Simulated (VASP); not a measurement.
# PtS2 (P1) in VASP: single point with PBEsol

Aim: the single point of PtS2 with PBEsol.

Everything below comes from runs of VASP 6.6.1. Logs are shortened: lines on timing, memory, paths and dates and some standing lists are left out, and cuts for length are marked.

## Step 1: The cell of the first run

The typed cell holds 6 atoms: a = 5.359 Å, b = 5.307 Å, c = 10.993 Å, α = 38.06°, β = 37.46°, γ = 40.41°.

## Step 2: Single point, PBEsol

File INCAR:

```
SYSTEM = PtS2
PREC     = Accurate       ! precision mode
ENCUT    = 520            ! plane-wave cutoff, eV
EDIFF    = 1E-6           ! SCF threshold, eV
ISMEAR   = -1             ! smearing method
SIGMA    = 0.05           ! smearing width, eV
LREAL    = .False.        ! projectors in reciprocal space
LASPH    = .True.         ! aspherical terms in the spheres
NELM     = 80             ! most SCF steps
ALGO     = Normal         ! electronic algorithm
ISIF     = 2              ! what is computed and relaxed
LWAVE    = .False.        ! write WAVECAR
LCHARG   = .False.        ! write CHGCAR
GGA      = PS             ! functional
NBANDS   = 31             ! bands
```

File KPOINTS:

```
Automatic mesh
0
Gamma
  6 6 4
  0 0 0
```

File POSCAR:

```
PtS2
1.0
    1.8806615046      0.8011316914      4.9539470696
   -1.8032502597      0.8227042300      4.9225516364
    0.1144848444     -4.3423967725     10.0982271910
Pt S
2 4
Direct
    1.2211566547      0.8973245271      0.4444361067
    0.9416233013      0.8791704073      1.0544298397
    0.5065770252      0.4695351667      0.1226205000
    0.2282031949      0.1410472116      0.1472137199
    0.1809667226      0.7909385216      0.7082607494
    0.3620971002      0.1242363907      0.6572023205
```

Potentials or basis: VASP PAW PBE potentials, release 64 (Pt, S).

Started as:

```
cat potpaw_PBE.64/Pt/POTCAR potpaw_PBE.64/S/POTCAR > POTCAR
mpirun -np 1 vasp_std > vasp.out
```

OUTCAR:

```text
SYSTEM = PtS2
   PREC = Accurate
   ENCUT = 520
   EDIFF = 1E-6
   ISMEAR = -1
   LREAL = .False.
   LASPH = .True.
   NELM = 80
   ISIF = 2
   GGA = PS

 ion  position               nearest neighbor table
   1  0.221  0.897  0.444-   5 2.32   4 2.36   3 2.38   6 2.42   6 2.65   2 2.67   2 3.30
   2  0.942  0.879  0.054-   3 2.34   4 2.35   3 2.37   6 2.40   4 2.40   1 2.67   1 3.30
   3  0.507  0.470  0.123-   2 2.34   2 2.37   1 2.38   5 2.78   4 2.79
   4  0.228  0.141  0.147-   2 2.35   1 2.36   2 2.40   3 2.79
   5  0.181  0.791  0.708-   6 2.14   1 2.32   3 2.78
   6  0.362  0.124  0.657-   5 2.14   2 2.40   1 2.42   1 2.65

  LATTYP: Found a triclinic cell.
 ALAT       =     8.4601533535
 B/A-ratio  =     1.4822233812
 C/A-ratio  =     0.6334556068
 COS(alpha) =     0.0023321723
 COS(beta)  =     0.5572552014
 COS(gamma) =     0.8091234944

  Lattice vectors:

 A1 = (   1.8403238592,  -6.7889369239,  -4.7008231514)
 A2 = (   3.7580589633, -11.9540379264,   0.4748524032)
 A3 = (  -1.8806615046,  -0.8011316914,  -4.9539470696)

Analysis of symmetry for initial positions (statically):
=====================================================================
 Subroutine PRICEL returns:
 Original cell was already a primitive cell.

 Routine SETGRP: Setting up the symmetry group for a
 triclinic supercell.

 Subroutine GETGRP returns: Found  1 space group operations
 (whereof  1 operations were pure point group operations)
 out of a pool of  2 trial point group operations.

The static configuration has the point symmetry C_1 .

Analysis of symmetry for dynamics (positions and initial velocities):
=====================================================================
 Subroutine PRICEL returns:
 Original cell was already a primitive cell.

 Routine SETGRP: Setting up the symmetry group for a
 triclinic supercell.

 Subroutine GETGRP returns: Found  1 space group operations
 (whereof  1 operations were pure point group operations)
 out of a pool of  2 trial point group operations.

The dynamic configuration has the point symmetry C_1 .

 Subroutine INISYM returns: Found  1 space group operations
[... 100 lines left out ...]
   LNONCOLLINEAR =      F non collinear calculations
   LSORBIT =      F    spin-orbit coupling
   LASPH  =      T    aspherical Exc in radial PAW
   ENCUT  =  520.0 eV  38.22 Ry    6.18 a.u.   9.96  9.87 20.44*2*pi/ulx,y,z
   NELM   =     80;   NELMIN=  2; NELMDL= -5     # of ELM steps
   EDIFF  = 0.1E-05   stopping-criterion for ELM
   LREAL  =      F    real-space projection
   EDIFFG = 0.1E-04   stopping-criterion for IOM
   NSW    =      0    number of steps for IOM
   IBRION =     -1    ionic relax: 0-MD 1-quasi-New 2-CG
   NFREE  =      0    steps in history (QN), initial steepest desc. (CG)
   ISIF   =      2    stress and relaxation
   ISYM   =      2    0-nonsym 1-usesym 2-fastsym
   POTIM  = 0.5000    time-step for ionic-motion
   TEBEG  =    0.0;   TEEND  =   0.0 temperature during run
   PSTRESS=    0.0 pullay stress
   NELECT =      44.0000    total number of electrons
   NUPDOWN=      -1.0000    fix difference up-down
   EMIN   =  10.00;   EMAX   =-10.00  energy-range for DOS
   EFERMI =   0.00;   METHOD = LEGACY
   ISMEAR =    -1;   SIGMA  =   0.05  broadening in eV -4-tet -1-fermi 0-gaus
   EFERMI_NEDOS =   21; number of points for ismear=-14 and -15
   IALGO  =     38    algorithm
   IMIX   =      4    mixing-type and parameters
     AMIX     =   0.40;   BMIX     =  1.00
     AMIX_MAG =   1.60;   BMIX_MAG =  1.00
  volume/ion in A,a.u.               =      18.20       122.81
  Fermi-wavevector in a.u.,A,eV,Ry     =   1.209202  2.285061 19.894028  1.462170
  Thomas-Fermi vector in A             =   2.344787
   LORBIT       =      0    0 simple, 1 ext, 2 COOP (PROOUT), +10 PAW based schemes
   GGA     = PS    functional components
   LHFCALC =     F    Hartree Fock is set to
   AEXX    =    0.0000 exact exchange contribution
   IVDW    =     0    specifies the selected vdW correction
   LEPSILON=     F    determine dielectric tensor
   LRPA    =     F    only Hartree local field effects (RPA)
 non-spin polarized calculation
  energy-cutoff  :      520.00
  volume of cell :      109.19
 maximum number of plane-waves:      2958
   NGX = 19   NGY = 19   NGZ = 41

 number of electron      43.9999999 magnetization

 Free energy of the ion-electron system (eV)
  ---------------------------------------------------
  ext. energy  EPLUGINS =         0.00000000
  ---------------------------------------------------
  free energy    TOTEN  =       -32.00440401 eV

  energy without entropy =      -31.99047394  energy(sigma->0) =      -31.99743898

 E-fermi :   6.9895     XC(G=0): -10.8962

 val. band max:        6.9843630556   @ k =  -0.0000   0.5000   0.2500
 cond. band min:       6.9903223025   @ k =  -0.3333  -0.3333   0.2500
 fundamental gap:      0.0059592469
 Fermi energy:         6.9894872370

 k-point     1 :       0.0000    0.0000    0.0000
  band No.  band energies     occupation
      1      -9.1991      2.00000
      2      -7.9337      2.00000
      3      -5.5899      2.00000
      4      -4.9608      2.00000
      5      -1.2272      2.00000
      6      -0.7183      2.00000
[... 805 lines left out ...]
     30      13.4870      0.00000
     31      14.1598      0.00000

 [... further k-points ...]

------------------------ aborting loop because EDIFF is reached ----------------------------------------

  FORCE on cell =-STRESS in cart. coord.  units (eV):
  Direction    XX          YY          ZZ          XY          YZ          ZX
  --------------------------------------------------------------------------------------
  -------------------------------------------------------------------------------------
  Total       -0.0707285     -0.0856800     -0.1385417     -0.0008043     -0.0114296      0.0122035
  in kB       -1.0378254     -1.2572157     -2.0328748     -0.0118023     -0.1677116      0.1790664
  external PRESSURE =      -1.4426387 kB  Pullay stress =       0.0000000 kB

 VOLUME and BASIS-vectors are now :
 -----------------------------------------------------------------------------
  energy-cutoff  :      520.00
  volume of cell :      109.19
      direct lattice vectors                 reciprocal lattice vectors
     1.880661505  0.801131691  4.953947070     0.271853580  0.171932349  0.070851581
    -1.803250260  0.822704230  4.922551636    -0.271107052  0.168736132  0.075632769
     0.114484844 -4.342396772 10.098227191    -0.001209102 -0.166599151  0.027400731

 POSITION                                       TOTAL-FORCE (eV/Angst)
 -----------------------------------------------------------------------------------
     -1.15130     -1.01451     10.00074         0.003555      0.029421     -0.014436
      0.19174      1.24131      9.54216        -0.006556     -0.022625      0.002950
      0.12005      0.25966      6.05912         0.002427     -0.018973     -0.030637
      0.19168     -0.34040      3.31142        -0.000651     -0.001789      0.037244
     -1.00484     -2.27986     11.94211        -0.004647      0.021082      0.039565
      0.53219     -2.46154      9.04195         0.005872     -0.007117     -0.034686
 -----------------------------------------------------------------------------------
    total drift:                                0.000311     -0.000102      0.000421

  FREE ENERGIE OF THE ION-ELECTRON SYSTEM (eV)
  ---------------------------------------------------
  free  energy   TOTEN  =       -32.0044040139 eV

  energy  without entropy=      -31.9904739430  energy(sigma->0) =      -31.99743898
```

stdout:

```text
POSCAR found type information on POSCAR PtS
 POSCAR found :  2 types and       6 ions
 scaLAPACK will be used
 -----------------------------------------------------------------------------
|                                                                             |
|                                                                             |
|     You enforced a specific xc type in the INCAR file but a different       |
|     I HOPE YOU KNOW WHAT YOU ARE DOING!                                     |
|                                                                             |
 -----------------------------------------------------------------------------

 LDA part: xc-table for (Slater+PW92), standard interpolation
 POSCAR, INCAR and KPOINTS ok, starting setup
 FFT: planning ... GRIDC
 FFT: planning ... GRID_SOFT
 FFT: planning ... GRID
 WAVECAR not read
 entering main loop
```

It took 4 min on 1 thread of Intel Xeon 6975P-C (Granite Rapids), shared host; peak memory 0.47 GiB.

Results:

| Quantity | Value |
| --- | --- |
| Free energy | -32.0044 eV |
| Pressure | -0.1 GPa |
| Largest force | 0.045 eV/Å |
| Band gap on the k mesh | zero (bands 22 and 23 overlap by 0.41 eV) |

Forces in eV/Å, atoms in the order of the input:
```
Pt   0.004  0.029 -0.014
Pt  -0.007 -0.023  0.003
S    0.002 -0.019 -0.031
S   -0.001 -0.002  0.037
S   -0.005  0.021  0.040
S    0.006 -0.007 -0.035
```

Stress tensor (GPa, compression positive):
```
-0.10  0.00  0.02
 0.00 -0.13 -0.02
 0.02 -0.02 -0.20
```

Levels at points of the mesh, in eV from the Fermi level:
```tsv
k point	band 20	band 21	band 22	band 23	band 24	band 25
(0.00, 0.00, 0.00)	-1.13	-0.73	-0.03	0.68	0.70	1.80
(0.50, 0.00, 0.00)	-1.64	-1.24	-1.09	0.47	0.60	1.65
(0.00, 0.50, 0.00)	-1.97	-1.68	-1.37	0.57	0.98	1.54
(0.50, 0.50, 0.00)	-2.01	-1.22	-0.31	0.61	1.10	1.73
(0.00, 0.00, 0.50)	-1.01	-0.44	-0.15	0.29	0.69	1.26
(0.50, 0.00, 0.50)	-2.04	-1.68	-0.67	0.17	1.38	2.00
(0.00, 0.50, 0.50)	-1.80	-1.53	-0.95	-0.20	0.67	1.40
(0.50, 0.50, 0.50)	-1.97	-1.41	0.11	0.41	0.83	1.57
```

Caveat: the PAW data sets were made with another functional, which shifts forces and pressure a little; spin-orbit coupling is left out, which moves the levels of the heavy elements.
